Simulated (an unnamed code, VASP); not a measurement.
**Two plane-wave programs on CsCaF3**

Contents of POSCAR:

```
CsCaF3
1.0
    4.5205300000      0.0000000000      0.0000000000
    0.0000000000      4.5205300000      0.0000000000
    0.0000000000      0.0000000000      4.5205300000
Cs Ca F
1 1 3
Direct
    0.0000000000      0.0000000000      0.0000000000
    0.5000000000      0.5000000000      0.5000000000
    0.0000000000      0.5300000000      0.5000000000
    0.5000000000      0.0000000000      0.5000000000
    0.5000000000      0.5000000000      0.0000000000
```

The input INCAR.step1:

```
PREC = Accurate
ENCUT = 660
ISMEAR = 0
SIGMA = 0.01
LREAL = False
LASPH = True
NELM = 120
NBANDS = 28
GGA = PE
ALGO = Normal
EDIFF = 1E-5
LWAVE = True
LCHARG = False
GGA_COMPAT = False
```

Contents of INCAR.step2:

```
PREC = Accurate
ENCUT = 660
EDIFF = 1E-6
ISMEAR = 0
SIGMA = 0.01
LREAL = False
LASPH = True
NELM = 120
ALGO = Normal
ISIF = 2
LWAVE = False
LCHARG = False
METAGGA = R2SCAN
LMIXTAU = True
NBANDS = 28
ISTART = 1
GGA_COMPAT = False
```

File KPOINTS:

```
regular mesh
0
Gamma
  3 3 3
```

Input for the unnamed code:

```yaml
crystal:
  lattice:
    - [4.52053, 0.0, 0.0]
    - [0.0, 4.52053, 0.0]
    - [0.0, 0.0, 4.52053]
  atoms:
    - { symbol: Cs, position: [0.0, 0.0, 0.0] }
    - { symbol: Ca, position: [0.5, 0.5, 0.5] }
    - { symbol: F, position: [0.0, 0.53, 0.5] }
    - { symbol: F, position: [0.5, 0.0, 0.5] }
    - { symbol: F, position: [0.5, 0.5, 0.0] }
basis:
  ecutwfc: 503.410645550778
kpoints:
  mp_grid:
    grid: [3, 3, 3]
hamiltonian:
  xc: r2scan
  pseudopotentials:
    kind: paw
scf:
  occupations:
    method: fixed
output:
  forces: true
```

Alike in both runs: task single point; functional r2SCAN; k mesh 3 × 3 × 3; no spin polarisation.

|  | VASP | unnamed code |
| --- | --- | --- |
| version | VASP 6.6.1 | unnamed code |
| potentials or method | VASP PAW PBE potentials, release 64 (Cs_sv, Ca_sv, F), cutoff 660 eV | plane waves, PAW |
| occupations | gaussian, width 0.01 eV | fixed |
| valence electrons in the cell | 40 | 40 |

VASP gave:

| Quantity | Value |
| --- | --- |
| rms of the force components (eV/Å) | 0.057 |

What did the unnamed code give for the same quantities?

rms of the force components (eV/Å): 0.058.

VASP's potentials were made for PBE, not for r2SCAN. Atom by atom the forces differ by 0.002 eV/Å (rms over components).

The k mesh is coarse, so the values compare programs but aren't converged. Neither program's run includes spin-orbit coupling.
